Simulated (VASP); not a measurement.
Input of a VASP 6.6.1 run:

Contents of POSCAR:

```
GePt
1.0
    3.1577030133      0.0000000000      0.0000000000
    0.0000000000      3.1577030133      0.0000000000
    0.0000000000      0.0000000000      3.1577030133
Ge Pt
1 1
Direct
    0.0000000000      0.0000000000      0.0000000000
    0.5000000000      0.5000000000      0.5000000000
```

The input INCAR.step1:

```
PREC = Accurate
ENCUT = 600
ISMEAR = 0
SIGMA = 0.1
LREAL = False
LASPH = True
NELM = 60
GGA = PE
ALGO = Normal
EDIFF = 1E-4
LWAVE = True
LCHARG = False
```

INCAR.step2

```
PREC = Accurate
ENCUT = 600
EDIFF = 1E-6
ISMEAR = 0
SIGMA = 0.1
LREAL = False
LASPH = True
NELM = 60
ALGO = Normal
ISIF = 3
LWAVE = False
LCHARG = False
METAGGA = R2SCAN
LMIXTAU = True
IBRION = 2
NSW = 80
EDIFFG = -0.01
ISTART = 1
```

The input KPOINTS:

```
regular mesh
0
Gamma
  14 14 14
```

Potentials or basis: VASP PAW PBE potentials, release 64 (Ge_d, Pt).

Launch:

```bash
$ cat potpaw_PBE.64/Ge_d/POTCAR potpaw_PBE.64/Pt/POTCAR > POTCAR
$ cp INCAR.step1 INCAR
$ mpirun -np 1 vasp_std > vasp.out
$ cp INCAR.step2 INCAR
$ mpirun -np 1 vasp_std > vasp.out
```

Q: What does it give for the band gap on the k mesh?

A: Zero (bands 12 and 13 overlap by 3.77 eV).

Final structure:
```
Ge Pt
1.0
     3.15770    0.00000    0.00000
     0.00000    3.15770    0.00000
     0.00000    0.00000    3.15770
Ge Pt
1 1
Direct
  0.00000 0.00000 0.00000
  0.50000 0.50000 0.50000
```

Caveat: the relaxation stopped at its first step, so nothing moved; spin-orbit coupling is left out, which moves the levels of the heavy elements.

Cost: the r2SCAN cell relaxation behind this (2 atoms in its input) took 6.8 min on one MPI rank of Intel Xeon 8259CL. The host was shared, so the time is rough.
